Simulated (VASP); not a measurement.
Fe:

```
Fe
1.0
     2.32862    0.00000    0.00000
    -1.16431    2.01664    0.00000
     0.00000    0.00000    3.68253
Fe
2
Cartesian
  0.0000 1.3444 0.9206
  1.1643 0.6722 2.7619
```

This cell differs from its parent crystal: volume scaled by 0.88.

Base run:

| Quantity | Value |
| --- | --- |
| Program | VASP 6.6.1 |
| Functional | PBEsol |
| Potentials or basis | VASP PAW PBE potentials, release 64 (Fe) |
| Cutoff | 520 eV |
| k mesh | 17 × 17 × 9 |
| Occupations | fermi-dirac, width 0.1 eV |
| Spin | no spin polarisation |

Its results: band gap on the k mesh zero (band 8 reaches 9.91 eV, above the bottom of band 9 at 7.51 eV); pressure 54.5 GPa.

Problem. The run is repeated on the same cell with these changes: potentials or basis from VASP PAW PBE potentials, release 64 (Fe) to VASP PAW PBE potentials, release 64 (Fe_sv); cutoff from 520 eV to 600 eV; further incar settings from ALGO = Normal; EDIFF = 1e-07; NBANDS = 15 to ALGO = Normal; EDIFF = 1e-06; NBANDS = 23; valence electrons from 16 to 32. What comes out?

Solution. Band gap on the k mesh zero (band 16 reaches 18.08 eV, above the bottom of band 17 at 15.70 eV); pressure 49.9 GPa.

Caveats: the PAW data sets were made with another functional, which shifts forces and pressure a little; the run has no spin polarisation.

Timing: of two timed runs behind this (PBEsol single point; inputs of 2 atoms), the shorter took 45 s of wall time and the longer 70 s, on one MPI rank of AMD EPYC 7R13 or AMD EPYC 9R45 (Zen 5). Launch command: `mpirun -np 1 vasp_std > vasp.out`. The hosts were shared, so the times are rough.
